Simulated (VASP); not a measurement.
Set up this calculation in VASP 6.6.1, as the native input.

```yaml
Task: single point
Functional: PBE
Potentials_or_basis: VASP PAW PBE potentials, release 64 (N, C)
Cutoff: 520 eV
k_mesh: 4 × 4 × 3
Occupations: gaussian, width 0.1 eV
Spin: no spin polarisation
Dipole_correction: no
Further_INCAR_settings: LREAL = Auto; ALGO = Normal; EDIFF = 1e-06; NBANDS = 74
```

The structure of C26N (a cell with a defect) lies in POSCAR:

```
C26N
1.0
    4.9330655670     -4.2721600996      0.0000000000
   -6.1663319588     -2.1360800497      0.0000000000
    0.0000000000      0.0000000000     -8.4654494173
N C
1 26
Direct
    0.7764871361      0.8063637147      0.7500000000
    0.1424798686      0.7146592590      0.7500000000
    0.7264215984      0.5796393523      0.7500000000
    0.2961216752      0.4487116045      0.7500000000
    0.8445417151      0.2656152223      0.7500000000
    0.4261063600      0.1451442071      0.7500000000
   -0.0014477532     -0.0068613252      0.7500000000
    0.5711113804      0.8565521649      0.2500000000
    0.1425696346      0.7137130056      0.2500000000
    0.7139435931      0.5708442101      0.2500000000
    0.2854400852      0.4280291014      0.2500000000
    0.8568235694      0.2851007387      0.2500000000
    0.4282569912      0.1422284889      0.2500000000
   -0.0003564518     -0.0005780206      0.2500000000
    0.3433211942      0.6943484883      0.7500000000
    0.9032428121      0.5139503401      0.7500000000
    0.4809893336      0.3897638873      0.7500000000
    0.0483485566      0.2406218122      0.7500000000
    0.5932807352      0.0728348233      0.7500000000
    0.1864834855      0.9529061234      0.7500000000
    0.5234917687      0.6185159801      0.2500000000
    0.0949222789      0.4756030761      0.2500000000
    0.6663377303      0.3327402369      0.2500000000
    0.2377793391      0.1899054435      0.2500000000
    0.8091534260      0.0470074745      0.2500000000
    0.3806647880      0.9041694012      0.2500000000
    0.9520565783      0.7613283321      0.2500000000
```

The input as run:

INCAR

```
  PREC = Accurate
  ENCUT = 520
  EDIFF = 1E-6
  ISMEAR = 0
  SIGMA = 0.1
  LREAL = Auto
  LASPH = T
  NELM = 100
  ALGO = Normal
  ISIF = 2
  LWAVE = F
  LCHARG = F
  GGA = PE
  NBANDS = 74
```

KPOINTS

```
regular mesh
0
Gamma
  4 4 3
```

Potentials or basis: VASP PAW PBE potentials, release 64 (N, C).

Command:

```sh
$ cat potpaw_PBE.64/N/POTCAR potpaw_PBE.64/C/POTCAR > POTCAR
$ mpirun -np 1 vasp_std > vasp.out
```

Results of the run:

```json
{
  "Pressure": "-3.1 GPa",
  "Largest force": "0.052 eV/Å",
  "Band gap on the k mesh": "zero (an odd number of electrons rules out a gap without spin polarisation)"
}
```

Caveat: an odd number of electrons without spin polarisation forces a metal; a magnetic or distorted state may lie lower.

Wall time 5.5 min on 1 thread of AMD EPYC 9R45 96-Core Processor (Zen 5) (shared host), peak memory 0.51 GiB.
